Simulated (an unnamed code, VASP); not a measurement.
## Ta2PtS4 in VASP and in the unnamed code

```xyz
7
Lattice="8.1280 0.0000 0.0000 0.0000 8.1280 0.0000 0.0000 0.0000 3.3025" Properties=species:S:1:pos:R:3 pbc="T T T"
Ta    4.0640    0.0000    0.8017
Ta    0.0000    4.0640    0.8017
Pt    4.0640    4.0640    2.4541
S     6.4114    4.0640    2.4537
S     1.7166    4.0640    2.4537
S     4.0640    6.4114    2.4537
S     4.0640    1.7166    2.4537
```

Alike in both runs: functional PBE; k mesh 4 × 4 × 4; occupations gaussian, width 0.1 eV; no spin polarisation.

The unnamed code relaxed the structure, and its values are those at the end. VASP's run is a single point on that final structure, the one shown.

|  | VASP | unnamed code |
| --- | --- | --- |
| version | VASP 6.6.1 | unnamed code |
| potentials or method | VASP PAW PBE potentials, release 64 (Ta_pv, Pt, S) | scalar-relativistic, plane waves, PAW |
| plane-wave cutoff (eV) | 520 | 420 |
| valence electrons in the cell | 56 | 68 |

The unnamed code gave:

```
gap on the k mesh at the Fermi level (eV) : none
pressure (GPa)                            : 0.0
rms of the force components (eV/Å)        : 0.004
```

Q: Which values does VASP return?

A: gap on the k mesh at the Fermi level (eV): none; pressure (GPa): 0.0; rms of the force components (eV/Å): 0.010.

A gap of «none» marks a metal or a gap that the smearing closes. VASP's potentials hold 56 valence electrons a cell and the unnamed code's 68, so a difference there can come from the potentials and not from the codes.

The k mesh is coarse, so the values compare programs but aren't converged. Spin-orbit coupling is off throughout.

Run times:

|  | VASP | unnamed code |
| --- | --- | --- |
| wall time | not given | 5.5 min |
| run on | 1 core | 1 thread |
| processor | Intel Xeon 8259CL | AMD EPYC 7B13 (Zen 3) |
| launch command | `mpirun -np 1 vasp_std > vasp.out` | `dft run input.yaml --threads 1 --pin off --max-ram 2560MiB --backend cpu --events-out ev --progress --plain --runs-dir out` |

Each time is that of a single run on a shared host, so it is rough. The unnamed code's time covers its whole relaxation, of 36 steps. The unnamed code was a development build. These times show the scale of the cost.
